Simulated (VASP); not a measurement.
# ZrAsBr (P4/nmm) in VASP: relaxation of the atoms with PBE

Aim: the relaxation of the atoms of ZrAsBr with PBE.

Program: VASP 6.6.1. These are calculated values, not measurements. Logs are shortened: lines on timing, memory, paths and dates and some standing lists are left out, and cuts for length are marked.

## (1) The cell of the first run

The structure is tetragonal, space group P4/nmm (No. 129). Conventional cell: a = 3.952 Å, b = 3.952 Å, c = 8.311 Å, α = 90.00°, β = 90.00°, γ = 90.00°. As (site symmetry -4m2) has 4 As at 2.79 Å and 4 Zr at 2.99 Å and 4 Br at 3.64 Å within 3.7 Å. Within 3.8 Å of Br (site symmetry 4mm) lie 5 Zr at 2.91 to 3.01 Å and 4 Br at 3.55 Å and 4 As at 3.64 Å. Within 3.8 Å of Zr (site symmetry 4mm) lie 5 Br at 2.91 to 3.01 Å and 4 As at 2.99 Å.

## (2) Relaxation of the atoms, PBE, non-collinear spin, zero start, spin-orbit coupling

File INCAR:

```
SYSTEM = ZrAsBr
PREC     = Accurate       ! precision mode
ENCUT    = 520            ! plane-wave cutoff, eV
EDIFF    = 1E-6           ! SCF threshold, eV
ISMEAR   = -1             ! smearing method
SIGMA    = 0.066          ! smearing width, eV
LREAL    = .FALSE.        ! projectors in reciprocal space
LASPH    = .TRUE.         ! aspherical terms in the spheres
NELM     = 150            ! most SCF steps
ALGO     = Normal         ! electronic algorithm
ISIF     = 2              ! what is computed and relaxed
LWAVE    = .FALSE.        ! write WAVECAR
LCHARG   = .FALSE.        ! write CHGCAR
MAGMOM   = 0 0 0 0 0 0 0 0 0 0 0 0 0 0 0 0 0 0 ! initial moments
LORBIT   = 11             ! projections on sites
LSORBIT  = .TRUE.         ! spin-orbit coupling
GGA_COMPAT= .FALSE.      
LORBMOM  = .TRUE.       
LMAXMIX  = 4              ! l up to which the mixer works
GGA      = PE             ! functional
IBRION   = 2              ! ionic algorithm
NSW      = 80             ! ionic steps
EDIFFG   = -0.01          ! ionic threshold
KPAR     = 4
```

File KPOINTS:

```
Automatic mesh
0
G
  5 5 3
  0 0 0
```

File POSCAR:

```
ZrAsBr
1.0
    3.9522890000      0.0000000000      0.0000000000
    0.0000000000      3.9522890000      0.0000000000
    0.0000000000      0.0000000000      8.3106280000
As Br Zr
2 2 2
Direct
    0.0000000000      0.0000000000      0.0000000000
    0.5000000000      0.5000000000      0.0000000000
    0.5000000000      0.0000000000      0.6315000000
    0.0000000000      0.5000000000      0.3685000000
    0.5000000000      0.0000000000      0.2696000000
    0.0000000000      0.5000000000      0.7304000000
```

Potentials or basis: VASP PAW PBE potentials, release 64 (As, Br, Zr_sv).

Started as:

```sh
> cat potpaw_PBE.64/As/POTCAR potpaw_PBE.64/Br/POTCAR potpaw_PBE.64/Zr_sv/POTCAR > POTCAR
> mpirun -np 4 vasp_ncl > vasp.out
```

OUTCAR:

```text
SYSTEM = ZrAsBr
   PREC = Accurate
   ENCUT = 520
   EDIFF = 1E-6
   ISMEAR = -1
   LREAL = .FALSE.
   LASPH = .TRUE.
   NELM = 150
   ISIF = 2
   LORBIT = 11
   LSORBIT = .TRUE.
   GGA = PE
   IBRION = 2
   NSW = 80
   EDIFFG = -0.01

 ion  position               nearest neighbor table
   1  0.000  0.000  0.000-   2 2.79   2 2.79   2 2.79   2 2.79   6 2.99   6 2.99   5 2.99   5 2.99

   2  0.500  0.500  0.000-   1 2.79   1 2.79   1 2.79   1 2.79   5 2.99   6 2.99   6 2.99   5 2.99

   3  0.500  0.000  0.632-   6 2.91   6 2.91   6 2.91   6 2.91   5 3.01
   4  0.000  0.500  0.368-   5 2.91   5 2.91   5 2.91   5 2.91   6 3.01
   5  0.500  0.000  0.270-   4 2.91   4 2.91   4 2.91   4 2.91   2 2.99   1 2.99   1 2.99   2 2.99
                             3 3.01
   6  0.000  0.500  0.730-   3 2.91   3 2.91   3 2.91   3 2.91   2 2.99   2 2.99   1 2.99   1 2.99
                             4 3.01

  LATTYP: Found a simple tetragonal cell.
 ALAT       =     3.9522890000
 C/A-ratio  =     2.1027379324

  Lattice vectors:

 A1 = (   3.9522890000,   0.0000000000,   0.0000000000)
 A2 = (   0.0000000000,   3.9522890000,   0.0000000000)
 A3 = (   0.0000000000,   0.0000000000,   8.3106280000)

Analysis of symmetry for initial positions (statically):
=====================================================================
 Subroutine PRICEL returns:
 Original cell was already a primitive cell.

 Routine SETGRP: Setting up the symmetry group for a
 simple tetragonal supercell.

 Subroutine GETGRP returns: Found 16 space group operations
 (whereof  8 operations were pure point group operations)
 out of a pool of 16 trial point group operations.

The static configuration has the point symmetry D_2d.
 The point group associated with its full space group is D_4h.

Analysis of symmetry for dynamics (positions and initial velocities):
=====================================================================
 Subroutine PRICEL returns:
 Original cell was already a primitive cell.

 Routine SETGRP: Setting up the symmetry group for a
 simple tetragonal supercell.

 Subroutine GETGRP returns: Found 16 space group operations
 (whereof  8 operations were pure point group operations)
 out of a pool of 16 trial point group operations.

The dynamic configuration has the point symmetry D_2d.
 The point group associated with its full space group is D_4h.

Analysis of structural, dynamic, and magnetic symmetry:
=====================================================================
 Subroutine PRICEL returns:
 Original cell was already a primitive cell.

 Routine SETGRP: Setting up the symmetry group for a
 simple tetragonal supercell.

 Subroutine GETGRP returns: Found 16 space group operations
 (whereof  8 operations were pure point group operations)
 out of a pool of 16 trial point group operations.

The overall configuration has the point symmetry D_2d.
 The point group associated with its full space group is D_4h.

 Subroutine INISYM returns: Found 16 space group operations
 (whereof  8 operations are pure point group operations),
 and found     1 'primitive' translations

----------------------------------------------------------------------------------------

                                     Primitive cell

  volume of cell :     129.8169

  direct lattice vectors                    reciprocal lattice vectors
     3.952289000  0.000000000  0.000000000     0.253017935  0.000000000  0.000000000
     0.000000000  3.952289000  0.000000000     0.000000000  0.253017935  0.000000000
     0.000000000  0.000000000  8.310628000     0.000000000  0.000000000  0.120327850

  length of vectors
     3.952289000  3.952289000  8.310628000     0.253017935  0.253017935  0.120327850

  position of ions in fractional coordinates (direct lattice)
     0.000000000  0.000000000  0.000000000
     0.500000000  0.500000000  0.000000000
     0.500000000  0.000000000  0.631500000
     0.000000000  0.500000000  0.368500000
     0.500000000  0.000000000  0.269600000
     0.000000000  0.500000000  0.730400000

  ion indices of the primitive-cell ions
   primitive index   ion index
                 1           1
                 2           2
                 3           3
                 4           4
                 5           5
                 6           6

[... 98 lines left out ...]
 number of electron      48.0000000 magnetization       0.0000000      0.0000000      0.0000000

 number of electron      48.0000000 magnetization      -0.0000000      0.0000000      0.0000000

 number of electron      48.0000000 magnetization      -0.0000000     -0.0000000     -0.0000000

 number of electron      48.0000000 magnetization      -0.0000000     -0.0000000      0.0000000

 Free energy of the ion-electron system (eV)
  ---------------------------------------------------
  ext. energy  EPLUGINS =         0.00000000
  ---------------------------------------------------
  free energy    TOTEN  =       -32.81954477 eV

  energy without entropy =      -32.71586390  energy(sigma->0) =      -32.76770433

------------------------ aborting loop because EDIFF is reached ----------------------------------------

  FORCE on cell =-STRESS in cart. coord.  units (eV):
  Direction    XX          YY          ZZ          XY          YZ          ZX
  --------------------------------------------------------------------------------------
  -------------------------------------------------------------------------------------
  Total        0.9876047      0.9876047     -5.9938325      0.0000000      0.0000000     -0.0000000
  in kB       12.1888440     12.1888440    -73.9748262      0.0000000      0.0000000     -0.0000000
  external PRESSURE =     -16.5323794 kB  Pullay stress =       0.0000000 kB
[... 107 lines left out ...]
  FREE ENERGIE OF THE ION-ELECTRON SYSTEM (eV)
  ---------------------------------------------------
  free  energy   TOTEN  =       -33.9333290886 eV

  energy  without entropy=      -33.8554604332  energy(sigma->0) =      -33.89439476

[... ionic steps 4 to 8 ...]

--------------------------------------- Ionic step        9  -------------------------------------------

 number of electron      48.0000000 magnetization      -0.0000000     -0.0000000     -0.0000000

 number of electron      48.0000000 magnetization      -0.0000000      0.0000000     -0.0000000
[... 79 lines left out ...]
--------------------------------------- Ionic step       11  -------------------------------------------

 number of electron      48.0000000 magnetization      -0.0000000     -0.0000000     -0.0000000

 Free energy of the ion-electron system (eV)
  ---------------------------------------------------
  ext. energy  EPLUGINS =         0.00000000
  ---------------------------------------------------
  free energy    TOTEN  =       -33.94399527 eV

  energy without entropy =      -33.87503741  energy(sigma->0) =      -33.90951634

 E-fermi :   7.9671     XC(G=0): -10.4233

 val. band max:        7.9540654744   @ k =   0.0000   0.0000   0.0000
 cond. band min:       7.9914661742   @ k =   0.2000   0.2000   0.0000
 fundamental gap:      0.0374006998
 Fermi energy:         7.9670680583

 k-point     1 :       0.0000    0.0000    0.0000
  band No.  band energies     occupation
      1     -42.1314      1.00000
      2     -42.1314      1.00000
      3     -42.1303      1.00000
      4     -42.1303      1.00000
      5     -21.3555      1.00000
      6     -21.3555      1.00000
[... 730 lines left out ...]
  FREE ENERGIE OF THE ION-ELECTRON SYSTEM (eV)
  ---------------------------------------------------
  free  energy   TOTEN  =       -33.9439952700 eV

  energy  without entropy=      -33.8750374105  energy(sigma->0) =      -33.90951634

 reached required accuracy - stopping structural energy minimisation

 orbital moment (x)

 # of ion     p       d       tot
 ----------------------------------------
  1         0.000  -0.000  -0.000
  2         0.000  -0.000  -0.000
  3         0.000   0.000   0.000
  4         0.000   0.000   0.000
  5         0.000  -0.000  -0.000
  6         0.000  -0.000   0.000
 ----------------------------------------
            0.000  -0.000  -0.000

 orbital moment (y)

 # of ion     p       d       tot
 ----------------------------------------
  1        -0.000  -0.000  -0.000
  2        -0.000  -0.000  -0.000
  3        -0.000   0.000  -0.000
  4        -0.000  -0.000  -0.000
  5        -0.000   0.000   0.000
  6        -0.000   0.000   0.000
 ----------------------------------------
           -0.000   0.000   0.000

 orbital moment (z)

 # of ion     p       d       tot
 ----------------------------------------
  1         0.000   0.000   0.000
  2         0.000   0.000   0.000
  3         0.000   0.000   0.000
  4         0.000  -0.000  -0.000
  5         0.000   0.000   0.000
  6         0.000   0.000   0.000
 ----------------------------------------
            0.000   0.000   0.000

 Spin-Orbit-Coupling matrix elements

 Ion:    1  E_soc:     -0.0246790
 l=   1
     0.0000000    -0.0040791    -0.0041845
    -0.0040791     0.0000000    -0.0040791
    -0.0041845    -0.0040791     0.0000000
 l=   2
     0.0000000    -0.0000035     0.0000000    -0.0000035    -0.0000175
    -0.0000035     0.0000000    -0.0000024     0.0000123     0.0000100
     0.0000000    -0.0000024     0.0000000    -0.0000024     0.0000000
    -0.0000035     0.0000123    -0.0000024     0.0000000     0.0000100
    -0.0000175     0.0000100     0.0000000     0.0000100     0.0000000
 l=   3
     0.0000000     0.0000000     0.0000000     0.0000000     0.0000000     0.0000000     0.0000000
     0.0000000     0.0000000     0.0000000     0.0000000     0.0000000     0.0000000     0.0000000
     0.0000000     0.0000000     0.0000000     0.0000000     0.0000000     0.0000000     0.0000000
     0.0000000     0.0000000     0.0000000     0.0000000     0.0000000     0.0000000     0.0000000
[... 89 lines left out ...]
 l=   2
     0.0000000    -0.0002733     0.0000000    -0.0002733    -0.0009228
    -0.0002733     0.0000000    -0.0009849    -0.0003267    -0.0002592
     0.0000000    -0.0009849     0.0000000    -0.0009849     0.0000000
    -0.0002733    -0.0003267    -0.0009849     0.0000000    -0.0002592
    -0.0009228    -0.0002592     0.0000000    -0.0002592     0.0000000
 l=   3
     0.0000000     0.0000000     0.0000000     0.0000000     0.0000000     0.0000000     0.0000000
     0.0000000     0.0000000     0.0000000     0.0000000     0.0000000     0.0000000     0.0000000
     0.0000000     0.0000000     0.0000000     0.0000000     0.0000000     0.0000000     0.0000000
     0.0000000     0.0000000     0.0000000     0.0000000     0.0000000     0.0000000     0.0000000
     0.0000000     0.0000000     0.0000000     0.0000000     0.0000000     0.0000000     0.0000000
     0.0000000     0.0000000     0.0000000     0.0000000     0.0000000     0.0000000     0.0000000
     0.0000000     0.0000000     0.0000000     0.0000000     0.0000000     0.0000000     0.0000000

 total charge

# of ion       s       p       d       tot
------------------------------------------
    1        1.233   1.537   0.072   2.842
    2        1.233   1.537   0.072   2.842
    3        1.619   3.222   0.027   4.868
    4        1.619   3.222   0.027   4.868
    5        2.135   5.946   1.725   9.806
    6        2.135   5.946   1.725   9.806
--------------------------------------------------
tot          9.973  21.412   3.647  35.032

 magnetization (x)

# of ion       s       p       d       tot
------------------------------------------
    1        0.000   0.000   0.000   0.000
    2        0.000   0.000   0.000   0.000
    3        0.000   0.000   0.000   0.000
    4       -0.000   0.000   0.000  -0.000
    5        0.000   0.000   0.000   0.000
    6       -0.000   0.000   0.000  -0.000
--------------------------------------------------
tot         -0.000   0.000   0.000   0.000

 magnetization (y)

# of ion       s       p       d       tot
------------------------------------------
    1        0.000   0.000  -0.000  -0.000
    2        0.000   0.000  -0.000  -0.000
    3        0.000  -0.000  -0.000  -0.000
    4        0.000  -0.000   0.000  -0.000
    5        0.000   0.000   0.000   0.000
    6        0.000   0.000   0.000   0.000
--------------------------------------------------
tot          0.000  -0.000   0.000   0.000

 magnetization (z)

# of ion       s       p       d       tot
------------------------------------------
    1        0.000  -0.000   0.000  -0.000
    2        0.000   0.000   0.000   0.000
    3        0.000   0.000   0.000   0.000
    4        0.000   0.000   0.000   0.000
    5        0.000   0.000   0.000   0.000
    6        0.000   0.000   0.000   0.000
--------------------------------------------------
tot          0.000   0.000   0.000   0.000
```

It took 12 min on 4 MPI ranks of Intel Xeon Platinum 8488C (Sapphire Rapids), shared host; peak memory 0.61 GiB.

What came out:

```
Free energy                                           : -33.9440 eV
Energy gained by relaxing                             : 187.4 meV/atom
Ionic steps                                           : 11
Pressure after relaxing                               : 3.0 GPa
Largest force after relaxing                          : 0.004 eV/Å
Net moment                                            : 0.00 μB per cell
Valence electrons inside the program's atomic spheres : As 2.84; Br 4.87; Zr 9.81
```

Forces on the atoms (eV/Å):
```
As   0.000  0.000  0.000
As   0.000  0.000  0.000
Br   0.000  0.000 -0.001
Br   0.000  0.000  0.001
Zr   0.000  0.000  0.004
Zr   0.000  0.000 -0.004
```

Stress tensor (GPa, compression positive):
```
3.03 0.00 0.00
0.00 3.03 0.00
0.00 0.00 2.87
```

Step by step:
```csv
step,energy change (eV),largest force (eV/Å),pressure (GPa)
1,0.0000,2.4635,-1.65
2,-0.5648,1.9741,-1.22
3,-1.1138,0.3145,2.14
4,-1.1211,0.1325,3.11
5,-1.1228,0.0790,2.76
6,-1.1237,0.0508,2.82
7,-1.1243,0.0203,2.89
8,-1.1240,0.0464,3.03
9,-1.1244,0.0132,2.94
10,-1.1244,0.0124,2.94
11,-1.1245,0.0041,2.98
```

Final structure:
```
As Br Zr
1.0
     3.95229    0.00000    0.00000
     0.00000    3.95229    0.00000
     0.00000    0.00000    8.31063
As Br Zr
2 2 2
Direct
  0.00000 0.00000 0.00000
  0.50000 0.50000 0.00000
  0.50000 0.00000 0.62346
  0.00000 0.50000 0.37654
  0.50000 0.00000 0.22491
  0.00000 0.50000 0.77509
```

Moments on the atoms (μB; x, y, z):
```
As  0.00 0.00 0.00
As  0.00 0.00 0.00
Br  0.00 0.00 0.00
Br  0.00 0.00 0.00
Zr  0.00 0.00 0.00
Zr  0.00 0.00 0.00
```
